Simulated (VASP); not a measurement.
**Ba8Zr8HO24 (a cell with a defect): single point with PBEsol**

Ba8Zr8HO24 (a cell with a defect):

```xyz
41
Lattice="8.3620 0.0000 0.0000 0.0000 8.3620 0.0000 0.0000 0.0000 8.3620" Properties=species:S:1:pos:R:3 pbc="T T T"
Ba    0.0000    0.0000    0.0000
Ba    0.0000    0.0000    4.1810
Ba    0.0000    4.1810    0.0000
Ba    0.0000    4.1810    4.1810
Ba    4.1810    0.0000    0.0000
Ba    4.1810    0.0000    4.1810
Ba    4.1810    4.1810    0.0000
Ba    4.1810    4.1810    4.1810
Zr    2.0905    2.0905    2.0905
Zr    2.0905    2.0905    6.2715
Zr    2.0905    6.2715    2.0905
Zr    2.0905    6.2715    6.2715
Zr    6.2715    2.0905    2.0905
Zr    6.2715    2.0905    6.2715
Zr    6.2715    6.2715    2.0905
Zr    6.2715    6.2715    6.2715
O     2.0905    2.0905    0.0000
O     2.0905    2.0905    4.1810
O     2.0905    6.2715    0.0000
O     2.0905    6.2715    4.1810
O     6.2715    2.0905    0.0000
O     6.2715    2.0905    4.1810
O     6.2715    6.2715    0.0000
O     6.2715    6.2715    4.1810
O     0.0000    2.0905    2.0905
O     0.0000    2.0905    6.2715
O     0.0000    6.2715    2.0905
O     0.0000    6.2715    6.2715
O     4.1810    2.0905    2.0905
O     4.1810    2.0905    6.2715
O     4.1810    6.2715    2.0905
O     4.1810    6.2715    6.2715
O     2.0905    0.0000    2.0905
O     2.0905    0.0000    6.2715
O     2.0905    4.1810    2.0905
O     2.0905    4.1810    6.2715
O     6.2715    0.0000    2.0905
O     6.2715    0.0000    6.2715
O     6.2715    4.1810    2.0905
O     6.2715    4.1810    6.2715
H     2.0905    4.1810    4.1810
```

| Property | Result |
| --- | --- |
| Program | VASP 6.6.1 |
| Task | single point |
| Functional | PBEsol |
| Potentials or basis | VASP PAW PBE potentials, release 64 (Ba_sv, Zr_sv, O, H) |
| Cutoff | 520 eV |
| k mesh | 1 × 1 × 1, shifted |
| Occupations | fermi-dirac, width 0.05 eV |
| Spin | no spin polarisation |

The largest force is 2.611 eV/Å.

Forces in eV/Å, atoms in the order of the input:
```
Ba  -0.219  0.000  0.000
Ba  -0.381  0.000  0.000
Ba  -0.382  0.000  0.000
Ba  -2.611  0.000  0.000
Ba   0.219  0.000  0.000
Ba   0.381  0.000  0.000
Ba   0.382  0.000  0.000
Ba   2.611  0.000  0.000
Zr   0.000 -0.790 -0.790
Zr   0.000 -0.790  0.790
Zr   0.000  0.790 -0.790
Zr   0.000  0.790  0.790
Zr   0.000 -0.097 -0.097
Zr   0.000 -0.097  0.097
Zr   0.000  0.097 -0.097
Zr   0.000  0.097  0.097
O    0.000  0.256  0.000
O    0.000  0.821  0.000
O    0.000 -0.256  0.000
O    0.000 -0.821  0.000
O    0.000  0.040  0.000
O    0.000  0.069  0.000
O    0.000 -0.040  0.000
O    0.000 -0.069  0.000
O    0.335  0.102  0.102
O    0.335  0.102 -0.102
O    0.335 -0.102  0.102
O    0.335 -0.102 -0.102
O   -0.335  0.102  0.102
O   -0.335  0.102 -0.102
O   -0.335 -0.102  0.102
O   -0.335 -0.102 -0.102
O    0.000  0.000  0.256
O    0.000  0.000 -0.256
O    0.000  0.000  0.821
O    0.000  0.000 -0.821
O    0.000  0.000  0.040
O    0.000  0.000 -0.040
O    0.000  0.000  0.069
O    0.000  0.000 -0.069
H    0.000  0.000  0.000
```

Levels at points of the mesh, in eV from the Fermi level:
| k point | band 156 | band 157 | band 158 | band 159 | band 160 | band 161 | band 162 | band 163 | band 164 | band 165 |
| --- | --- | --- | --- | --- | --- | --- | --- | --- | --- | --- |
| (0.25, 0.25, 0.25) | -0.61 | -0.52 | -0.50 | -0.49 | -0.35 | 0.34 | 3.42 | 3.52 | 3.55 | 3.84 |

Wall time 15 min on 1 thread of Oxide Virtual Turin-like Processor, with other jobs on the host, peak memory 0.71 GiB.

Caveat: the cell carries a net charge on a neutralising background, which shifts energy and pressure; the cell is charged against a uniform background, so pressure and absolute levels hang on convention; the PAW data sets were made with another functional, which shifts forces and pressure a little; spin-orbit coupling is left out, which moves the levels of the heavy elements.
